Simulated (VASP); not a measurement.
Wanted: the native input for a VASP 6.6.1 run.

```
Task                   : single point
Functional             : r2SCAN
Potentials or basis    : VASP PAW PBE potentials, release 64 (Mg, I)
Cutoff                 : 660 eV
k mesh                 : 6 × 6 × 2
Occupations            : gaussian, width 0.01 eV
Spin                   : no spin polarisation
Dipole correction      : no
Further INCAR settings : ALGO = Normal; EDIFF = 1e-06; NBANDS = 15
```

Crystal: MgI2.

```
Mg I
1.0
     4.15664    0.00000    0.00000
    -2.07832    3.59975    0.00000
     0.00000    0.00000    6.87561
Mg I
1 2
Direct
  0.00000 0.00000 0.00000
  0.33333 0.66667 0.24257
  0.66667 0.33333 0.75743
```

These files were run (other wordings do the same):

POSCAR

```
MgI2
1.0
    4.1566377955      0.0000000000      0.0000000000
   -2.0783188977      3.5997539252      0.0000000000
    0.0000000000      0.0000000000      6.8756120274
Mg I
1 2
Direct
    0.0000000000      0.0000000000      0.0000000000
    0.3333333333      0.6666666667      0.2425739793
    0.6666666667      0.3333333333      0.7574260207
```

INCAR.step1

```
SYSTEM = MgI2
  ALGO = Normal
  EDIFF = 1E-5
  ENCUT = 660
  GGA = PE
  GGA_COMPAT = .False.
  ISMEAR = 0
  LASPH = .True.
  LCHARG = .False.
  LREAL = .False.
  LWAVE = .True.
  NBANDS = 15
  NELM = 120
  PREC = Accurate
  SIGMA = 0.01
```

INCAR.step2

```
SYSTEM = MgI2
  ALGO = Normal
  EDIFF = 1E-6
  ENCUT = 660
  GGA_COMPAT = .False.
  ISIF = 2
  ISMEAR = 0
  ISTART = 1
  LASPH = .True.
  LCHARG = .False.
  LMIXTAU = .True.
  LREAL = .False.
  LWAVE = .False.
  METAGGA = R2SCAN
  NBANDS = 15
  NELM = 120
  PREC = Accurate
  SIGMA = 0.01
```

KPOINTS

```
k-points
0
Gamma
  6 6 2
  0 0 0
```

Potentials or basis: VASP PAW PBE potentials, release 64 (Mg, I).

Launch:

```console
$ cat potpaw_PBE.64/Mg/POTCAR potpaw_PBE.64/I/POTCAR > POTCAR
$ cp INCAR.step1 INCAR
$ mpirun -np 1 vasp_std > vasp.out
$ cp INCAR.step2 INCAR
$ mpirun -np 1 vasp_std > vasp.out
```

It gave:

```json
{
 "Pressure": "0.5 GPa",
 "Largest force": "0.044 eV/Å",
 "Band gap on the k mesh": "4.13 eV (least direct gap 4.48 eV)"
}
```

Caveat: the k points lie up to 0.46 Å⁻¹ apart; the PAW data sets were made with another functional, which shifts forces and pressure a little; spin-orbit coupling is left out, which moves the levels of the heavy elements.

It took 2.7 min on 1 thread of Intel Xeon 8481C (shared host), peak memory 0.3 GiB.
